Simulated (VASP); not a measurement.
# ZnSnN2 (R-3m) in VASP: a series of runs

Runs on ZnSnN2. Level: r2SCAN. Tasks: single point.

All numbers are computed with VASP 6.6.1; they aren't measurements. Logs are shortened: lines on timing, memory, paths and dates and some standing lists are left out, and cuts for length are marked.

**1. The cell of the first run**

Symmetry: R-3m, No. 166, trigonal system. The conventional cell has a = 3.167 Å, b = 3.167 Å, c = 15.449 Å, α = 90.00°, β = 90.00°, γ = 120.00°. Within 3.0 Å of Zn (site symmetry -3m) lie 6 N at 2.27 Å. Within 2.9 Å of Sn (site symmetry -3m) lie 6 N at 2.21 Å. Within 2.9 Å of N (site symmetry 3m) lie 3 Sn at 2.21 Å and 3 Zn at 2.27 Å.

**2. Single point, r2SCAN**

POSCAR

```
ZnSnN2
1.0
    1.5836871714      0.9143422147      5.1498174722
   -1.5836871714      0.9143422147      5.1498174722
    0.0000000000     -1.8286844295      5.1498174722
Zn Sn N
1 1 2
Direct
    1.0000000000      0.0000000000      0.0000000000
    0.5000000000      0.5000000000      0.5000000000
    0.2464698152      0.2464698152      0.2464698152
    0.7535301848      0.7535301848      0.7535301848
```

INCAR.step1

```
PREC = Accurate ; ENCUT = 520
ISMEAR = 0 ; SIGMA = 0.01
LREAL = F ; LASPH = T
NELM = 100 ; NBANDS = 26
GGA = PE ; ALGO = Normal
EDIFF = 1E-4 ; LWAVE = T
LCHARG = F
```

INCAR.step2

```
PREC = Accurate ; ENCUT = 520
EDIFF = 1E-6 ; ISMEAR = 0
SIGMA = 0.01 ; LREAL = F
LASPH = T ; NELM = 100
ALGO = Normal ; ISIF = 2
LWAVE = F ; LCHARG = T
METAGGA = R2SCAN ; LMIXTAU = T
LELF = T ; LVHAR = T
NBANDS = 26 ; ISTART = 1
```

KPOINTS

```
regular mesh
0
Gamma
  10 10 10
```

Potentials or basis: VASP PAW PBE potentials, release 64 (Zn, Sn_d, N).

The run is started by

```sh
$ cat potpaw_PBE.64/Zn/POTCAR potpaw_PBE.64/Sn_d/POTCAR potpaw_PBE.64/N/POTCAR > POTCAR
$ cp INCAR.step1 INCAR
$ mpirun -np 1 vasp_std > vasp.out
$ cp INCAR.step2 INCAR
$ mpirun -np 1 vasp_std > vasp.out
```

OUTCAR:

```text
PREC = Accurate
   ENCUT = 520
   EDIFF = 1E-6
   ISMEAR = 0
   LREAL = F
   LASPH = T
   NELM = 100
   ISIF = 2
   METAGGA = R2SCAN
   ISTART = 1

 ion  position               nearest neighbor table
   1  0.000  0.000  0.000-   4 2.27   4 2.27   3 2.27   3 2.27   4 2.27   3 2.27   2 3.16   2 3.16
                             2 3.16   2 3.16   2 3.16   2 3.16
   2  0.500  0.500  0.500-   3 2.21   3 2.21   4 2.21   4 2.21   3 2.21   4 2.21   1 3.16   1 3.16
                             1 3.16   1 3.16   1 3.16   1 3.16
   3  0.246  0.246  0.246-   2 2.21   2 2.21   2 2.21   1 2.27   1 2.27   1 2.27
   4  0.754  0.754  0.754-   2 2.21   2 2.21   2 2.21   1 2.27   1 2.27   1 2.27

  LATTYP: Found a trigonal (rhomboedric) cell.
 ALAT       =     5.4648610906
 COS(alpha) =     0.8320381929

  Lattice vectors:

 A1 = (   1.5836871714,   0.9143422147,   5.1498174722)
 A2 = (  -1.5836871714,   0.9143422147,   5.1498174722)
 A3 = (   0.0000000000,  -1.8286844295,   5.1498174722)

Analysis of symmetry for initial positions (statically):
=====================================================================
 Subroutine PRICEL returns:
 Original cell was already a primitive cell.

 Routine SETGRP: Setting up the symmetry group for a
 trigonal (rhombohedral) supercell.

 Subroutine GETGRP returns: Found 12 space group operations
 (whereof 12 operations were pure point group operations)
 out of a pool of 12 trial point group operations.

The static configuration has the point symmetry D_3d.

Analysis of symmetry for dynamics (positions and initial velocities):
=====================================================================
 Subroutine PRICEL returns:
 Original cell was already a primitive cell.

 Routine SETGRP: Setting up the symmetry group for a
 trigonal (rhombohedral) supercell.

 Subroutine GETGRP returns: Found 12 space group operations
 (whereof 12 operations were pure point group operations)
 out of a pool of 12 trial point group operations.

The dynamic configuration has the point symmetry D_3d.

 Subroutine INISYM returns: Found 12 space group operations
 (whereof 12 operations are pure point group operations),
 and found     1 'primitive' translations

----------------------------------------------------------------------------------------

                                     Primitive cell

  volume of cell :      44.7426

  direct lattice vectors                    reciprocal lattice vectors
     1.583687171  0.914342215  5.149817472     0.315718918  0.182280402  0.064727213
    -1.583687171  0.914342215  5.149817472    -0.315718918  0.182280402  0.064727213
     0.000000000 -1.828684429  5.149817472     0.000000000 -0.364560804  0.064727213

  length of vectors
     5.464861091  5.464861091  5.464861091     0.370262329  0.370262329  0.370262329

  position of ions in fractional coordinates (direct lattice)
     0.000000000  0.000000000  0.000000000
     0.500000000  0.500000000  0.500000000
     0.246469815  0.246469815  0.246469815
     0.753530185  0.753530185  0.753530185

  ion indices of the primitive-cell ions
   primitive index   ion index
                 1           1
                 2           2
                 3           3
                 4           4

----------------------------------------------------------------------------------------

 KPOINTS: regular mesh

Automatic generation of k-mesh.
 Grid dimensions read from file:
 generate k-points for:   10   10   10

 Generating k-lattice:

  Cartesian coordinates                     Fractional coordinates (reciprocal lattice)
     0.031571892  0.018228040  0.006472721     0.100000000 -0.000000000  0.000000000
    -0.031571892  0.018228040  0.006472721    -0.000000000  0.100000000  0.000000000
     0.000000000 -0.036456080  0.006472721    -0.000000000 -0.000000000  0.100000000

  Length of vectors
     0.037026233  0.037026233  0.037026233

  Shift w.r.t. Gamma in fractional coordinates (k-lattice)
     0.000000000  0.000000000  0.000000000

 Subroutine IBZKPT returns following result:
 ===========================================

 Found    116 irreducible k-points:

 Following reciprocal coordinates:
            Coordinates               Weight
  0.000000  0.000000  0.000000      1.000000
  0.100000  0.000000 -0.000000      6.000000
  0.200000  0.000000 -0.000000      6.000000
  0.300000  0.000000  0.000000      6.000000
  0.400000  0.000000  0.000000      6.000000
  0.500000  0.000000 -0.000000      3.000000
[... 16 lines left out ...]
  0.300000  0.300000  0.000000      6.000000
  0.400000  0.300000  0.000000     12.000000
 [... further k-points ...]
   k-points           NKPTS =    116   k-points in BZ     NKDIM =    116   number of bands    NBANDS=     26
   number of dos      NEDOS =    301   number of ions     NIONS =      4
   total plane-waves  NPLWV =  74088
   dimension x,y,z NGX =    42 NGY =   42 NGZ =   42
   dimension x,y,z NGXF=    84 NGYF=   84 NGZF=   84
   ions per type =               1   1   2
   NGX,Y,Z   is equivalent  to a cutoff of  12.78, 12.78, 12.78 a.u.
   NGXF,Y,Z  is equivalent  to a cutoff of  25.55, 25.55, 25.55 a.u.
 SYSTEM =  unknown system
   PREC   = accura    normal or accurate (medium, high low for compatibility)
   ISTART =      1    job   : 0-new  1-cont  2-samecut
   ICHARG =      0    charge: 1-file 2-atom 10-const
   ISPIN  =      1    spin polarized calculation?
   LNONCOLLINEAR =      F non collinear calculations
   LSORBIT =      F    spin-orbit coupling
   LASPH  =      T    aspherical Exc in radial PAW
   ENCUT  =  520.0 eV  38.22 Ry    6.18 a.u.  10.16 10.16 10.16*2*pi/ulx,y,z
   NELM   =    100;   NELMIN=  2; NELMDL=  0     # of ELM steps
   EDIFF  = 0.1E-05   stopping-criterion for ELM
   LREAL  =      F    real-space projection
   EDIFFG = 0.1E-04   stopping-criterion for IOM
   NSW    =      0    number of steps for IOM
   IBRION =     -1    ionic relax: 0-MD 1-quasi-New 2-CG
   NFREE  =      0    steps in history (QN), initial steepest desc. (CG)
   ISIF   =      2    stress and relaxation
   ISYM   =      2    0-nonsym 1-usesym 2-fastsym
   POTIM  = 0.5000    time-step for ionic-motion
   TEBEG  =    0.0;   TEEND  =   0.0 temperature during run
   PSTRESS=    0.0 pullay stress
   NELECT =      36.0000    total number of electrons
   NUPDOWN=      -1.0000    fix difference up-down
   EMIN   =  10.00;   EMAX   =-10.00  energy-range for DOS
   EFERMI =   0.00;   METHOD = LEGACY
   ISMEAR =     0;   SIGMA  =   0.01  broadening in eV -4-tet -1-fermi 0-gaus
   EFERMI_NEDOS =   21; number of points for ismear=-14 and -15
   IALGO  =     38    algorithm
   IMIX   =      4    mixing-type and parameters
     AMIX     =   0.40;   BMIX     =  1.00
     AMIX_MAG =   1.60;   BMIX_MAG =  1.00
  volume/ion in A,a.u.               =      11.19        75.48
  Fermi-wavevector in a.u.,A,eV,Ry     =   1.522656  2.877403 31.544870  2.318483
  Thomas-Fermi vector in A             =   2.631206
   LORBIT       =      0    0 simple, 1 ext, 2 COOP (PROOUT), +10 PAW based schemes
   METAGGA = R2SCAN    functional components
   LHFCALC =     F    Hartree Fock is set to
   AEXX    =    0.0000 exact exchange contribution
   IVDW    =     0    specifies the selected vdW correction
   LEPSILON=     F    determine dielectric tensor
   LRPA    =     F    only Hartree local field effects (RPA)
 non-spin polarized calculation
 Gauss-broadening in eV      SIGMA  =   0.01
  energy-cutoff  :      520.00
  volume of cell :       44.74
 maximum number of plane-waves:      1226
 NGX is ok and might be reduce to    42

 number of electron      35.9999994 magnetization

 Free energy of the ion-electron system (eV)
  ---------------------------------------------------
  ext. energy  EPLUGINS =         0.00000000
  ---------------------------------------------------
  free energy    TOTEN  =       -51.35537349 eV

  energy without entropy =      -51.35537349  energy(sigma->0) =      -51.35537349

 E-fermi :   7.5590     XC(G=0): -13.2019

 val. band max:        7.4071085862   @ k =  -0.2000   0.2000   0.0000
 cond. band min:       8.6274531320   @ k =   0.0000   0.0000   0.0000
 fundamental gap:      1.2203445459
 Fermi energy:         7.5590136939

 k-point     1 :       0.0000    0.0000    0.0000
  band No.  band energies     occupation
      1     -14.2640      2.00000
      2     -14.2640      2.00000
      3     -14.2396      2.00000
      4     -14.0592      2.00000
      5     -14.0592      2.00000
      6     -10.0078      2.00000
[... 18 lines left out ...]
     25      21.9409      0.00000
     26      21.9409      0.00000

 k-point     2 :       0.1000    0.0000   -0.0000
  band No.  band energies     occupation
      1     -14.2923      2.00000
      2     -14.2388      2.00000
      3     -14.2182      2.00000
      4     -14.0858      2.00000
      5     -14.0626      2.00000
      6      -9.8531      2.00000
[... 18 lines left out ...]
     25      21.3234      0.00000
     26      21.4679      0.00000

 k-point     3 :       0.2000    0.0000   -0.0000
  band No.  band energies     occupation
      1     -14.3802      2.00000
      2     -14.1780      2.00000
      3     -14.1730      2.00000
      4     -14.1287      2.00000
      5     -14.0658      2.00000
      6      -9.3951      2.00000
[... 18 lines left out ...]
     25      18.9162      0.00000
     26      20.5586      0.00000

 k-point     4 :       0.3000    0.0000    0.0000
  band No.  band energies     occupation
      1     -14.4994      2.00000
      2     -14.2041      2.00000
      3     -14.1369      2.00000
      4     -14.0802      2.00000
      5     -14.0340      2.00000
      6      -8.6795      2.00000
[... 18 lines left out ...]
     25      18.3047      0.00000
     26      20.2680      0.00000

 k-point     5 :       0.4000    0.0000    0.0000
  band No.  band energies     occupation
      1     -14.5967      2.00000
      2     -14.2387      2.00000
      3     -14.1368      2.00000
      4     -14.0275      2.00000
      5     -13.9737      2.00000
      6      -7.8663      2.00000
[... 18 lines left out ...]
     25      18.4632      0.00000
     26      20.3332      0.00000

 k-point     6 :       0.5000    0.0000   -0.0000
  band No.  band energies     occupation
      1     -14.6335      2.00000
      2     -14.2514      2.00000
      3     -14.1398      2.00000
      4     -14.0075      2.00000
      5     -13.9474      2.00000
      6      -7.4170      2.00000
[... 427 lines left out ...]
 k-point    21 :      -0.3000    0.2000    0.0000
  band No.  band energies     occupation
      1     -14.5127      2.00000
      2     -14.2415      2.00000
      3     -14.1827      2.00000
      4     -14.0757      2.00000
      5     -13.9890      2.00000
      6      -7.5048      2.00000
[... 18 lines left out ...]
     25      17.8552      0.00000
     26      18.5522      0.00000

 k-point    22 :      -0.2000    0.2000    0.0000
  band No.  band energies     occupation
      1     -14.4769      2.00000
      2     -14.2145      2.00000
      3     -14.1755      2.00000
      4     -14.1108      2.00000
      5     -13.9992      2.00000
      6      -8.2961      2.00000
[... 18 lines left out ...]
     25      17.9168      0.00000
     26      18.8933      0.00000

 k-point    23 :       0.3000    0.3000    0.0000
  band No.  band energies     occupation
      1     -14.5000      2.00000
      2     -14.2040      2.00000
      3     -14.1368      2.00000
      4     -14.0802      2.00000
      5     -14.0340      2.00000
      6      -8.6325      2.00000
[... 18 lines left out ...]
     25      18.4229      0.00000
     26      20.3428      0.00000

 k-point    24 :       0.4000    0.3000    0.0000
  band No.  band energies     occupation
      1     -14.5339      2.00000
      2     -14.2130      2.00000
      3     -14.1635      2.00000
      4     -14.0697      2.00000
      5     -13.9946      2.00000
      6      -8.1103      2.00000
[... 18 lines left out ...]
     25      18.1287      0.00000
     26      19.9954      0.00000

 [... further k-points ...]

------------------------ aborting loop because EDIFF is reached ----------------------------------------

  FORCE on cell =-STRESS in cart. coord.  units (eV):
  Direction    XX          YY          ZZ          XY          YZ          ZX
  --------------------------------------------------------------------------------------
  -------------------------------------------------------------------------------------
  Total        0.2483823      0.2483823      0.2214843      0.0000000     -0.0000000      0.0000000
  in kB        8.8942634      8.8942634      7.9310797      0.0000000     -0.0000000      0.0000000
  external PRESSURE =       8.5732021 kB  Pullay stress =       0.0000000 kB

 VOLUME and BASIS-vectors are now :
 -----------------------------------------------------------------------------
  energy-cutoff  :      520.00
  volume of cell :       44.74
      direct lattice vectors                 reciprocal lattice vectors
     1.583687171  0.914342215  5.149817472     0.315718918  0.182280402  0.064727213
    -1.583687171  0.914342215  5.149817472    -0.315718918  0.182280402  0.064727213
     0.000000000 -1.828684429  5.149817472     0.000000000 -0.364560804  0.064727213

 POSITION                                       TOTAL-FORCE (eV/Angst)
 -----------------------------------------------------------------------------------
      0.00000      0.00000      0.00000        -0.000000      0.000000     -0.000000
      0.00000     -0.00000      7.72473         0.000000      0.000000     -0.000000
      0.00000     -0.00000      3.80782        -0.000000     -0.000000      0.013338
      0.00000     -0.00000     11.64163        -0.000000      0.000000     -0.013338
 -----------------------------------------------------------------------------------
    total drift:                                0.000000      0.000000      0.000000

  FREE ENERGIE OF THE ION-ELECTRON SYSTEM (eV)
  ---------------------------------------------------
  free  energy   TOTEN  =       -51.3553734946 eV

  energy  without entropy=      -51.3553734946  energy(sigma->0) =      -51.35537349
```

Run time: 25 min. Hardware: 1 thread of Intel Xeon Platinum 8259CL at 2.50GHz (Skylake/Cascade Lake), shared host; peak memory 0.37 GiB.

What came out:

- Free energy: -51.3554 eV
- Pressure: 0.9 GPa
- Largest force: 0.013 eV/Å
- Band gap on the k mesh: 1.22 eV (least direct gap 1.32 eV)

Forces in eV/Å, atoms in the order of the input:
```
Zn   0.000  0.000  0.000
Sn   0.000  0.000  0.000
N    0.000  0.000  0.013
N    0.000  0.000 -0.013
```

Stress tensor (GPa, compression positive):
```
0.89 0.00 0.00
0.00 0.89 0.00
0.00 0.00 0.79
```

Levels at points of the mesh, in eV from the valence-band top:
| k point | band 16 | band 17 | band 18 | band 19 | band 20 | band 21 |
| --- | --- | --- | --- | --- | --- | --- |
| (0.00, 0.00, 0.00) | -0.84 | -0.20 | -0.20 | 1.22 | 4.06 | 8.99 |
| (0.50, 0.00, 0.00) | -2.66 | -2.18 | -1.36 | 3.65 | 4.82 | 7.68 |
| (0.50, 0.50, 0.00) | -2.91 | -0.12 | -0.04 | 1.28 | 4.28 | 8.21 |
| (0.50, 0.50, 0.50) | -0.66 | -0.61 | -0.61 | 3.69 | 4.37 | 8.47 |

Caveat: the PAW data sets were made with another functional, which shifts forces and pressure a little; spin-orbit coupling is left out, which moves the levels of the heavy elements. A k mesh can miss the band edges.

(Continued in part 2 of 2.)
